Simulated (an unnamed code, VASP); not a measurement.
## Pb: VASP beside the unnamed code

```
CELL_PARAMETERS angstrom
3.25438 0.00000 0.00000
0.00000 3.25438 0.00000
0.00000 0.00000 3.25438
ATOMIC_POSITIONS crystal
Pb 0.00000 0.00000 0.00000
```

Alike in both runs: functional PBE; k mesh 12 × 12 × 12; occupations gaussian, width 0.1 eV; no spin polarisation.

The unnamed code relaxed the structure, and its values are those at the end. VASP's run is a single point on that final structure, the one shown.

```csv
,VASP,unnamed code
version,VASP 6.6.1,unnamed code
potentials or method,"VASP PAW PBE potentials, release 64 (Pb_d), cutoff 500 eV","scalar-relativistic, plane waves, PAW"
valence electrons in the cell,14,14
```

```csv
,VASP,unnamed code,unnamed code less VASP
gap on the k mesh at the Fermi level (eV),none,none,-
pressure (GPa),-0.1,0.0,+0.05
```

A gap of «none» marks a metal or a gap that the smearing closes.

Neither program's run includes spin-orbit coupling.

Cost of the runs:

- unnamed code: 2.7 s of wall time on 2 threads of an Arm Neoverse V2, started by `dft run input.yaml --threads 2 --pin off --max-ram 5120MiB --backend cpu --events-out ev --progress --plain --runs-dir out`.

Each run was timed once on a host shared with other jobs, which can slow it. The unnamed code's time covers its whole relaxation, of 3 steps. The unnamed code was a development build. These times show the scale of the cost.
